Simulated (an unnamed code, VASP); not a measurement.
# One calculation of MgAl15N15, two programs

```xyz
31
Lattice="6.2595 0.0000 0.0000 -3.1298 5.4209 0.0000 0.0000 0.0000 10.0348" Properties=species:S:1:pos:R:3 pbc="T T T"
Al    1.5771    0.8967    2.5058
Al    1.5964    0.8856    7.5458
Al   -0.0018    1.8083   10.0582
Al   -0.0018    3.6315    2.5055
Al   -1.5469    4.5302    4.9493
Al   -0.0018    3.6537    7.5460
Al   -1.5760    4.5134   10.0316
Al    4.6787    0.8967    2.5056
Al    3.1280    1.7855    4.9494
Al    4.6595    0.8856    7.5460
Al    3.1279    1.8190   10.0316
Al    3.1279    3.6153    2.4922
Al    1.5433    4.5301    4.9493
Al    3.1279    3.6153    7.5062
Al    1.5724    4.5134   10.0316
Mg   -0.0019    1.8084    4.9051
N    -0.0018    1.8083    1.9450
N     1.5587    0.9073    9.4554
N     1.6417    0.8595    4.3919
N    -0.0018    3.7063    4.3914
N    -1.5705    4.5167    1.9041
N    -0.0018    3.6103    9.4556
N    -1.5785    4.5119    6.9377
N     4.6139    0.8594    4.3915
N     3.1278    1.8126    1.9041
N     4.6971    0.9073    9.4556
N     3.1280    1.8220    6.9377
N     3.1280    3.6153    4.4450
N     1.5668    4.5166    1.9040
N     3.1280    3.6152    9.4346
N     1.5748    4.5119    6.9376
```

Alike in both runs: functional PBE; k mesh 1 × 1 × 1; occupations fermi-dirac, width 0.01 eV; no spin polarisation.

The unnamed code relaxed the structure, and its values are those at the end. VASP's run is a single point on that final structure, the one shown.

|  | VASP | unnamed code |
| --- | --- | --- |
| version | VASP 6.6.1 | unnamed code |
| potentials or method | VASP PAW PBE potentials, release 64 (Al, Mg, N), cutoff 520 eV | plane-wave PAW DFT |
| valence electrons in the cell | 122 | 130 |

```tsv
	VASP	unnamed code	unnamed code less VASP
rms of the force components (eV/Å)	0.005	0.002	-0.0030
```

VASP's potentials hold 122 valence electrons a cell and the unnamed code's 130, so a difference there can come from the potentials and not from the codes.

Cost of the runs:

- unnamed code: 3.8 s of wall time on 8 threads of an Intel Xeon Platinum 8259CL (Skylake/Cascade Lake), started by `dft run input.yaml --threads 8 --pin off --max-ram 18841MiB --backend cpu --events-out ev --progress --plain --runs-dir out`.

Each run was timed once on a host shared with other jobs, which can slow it. The unnamed code's time covers its whole relaxation, of 5 steps. The unnamed code was a development build.
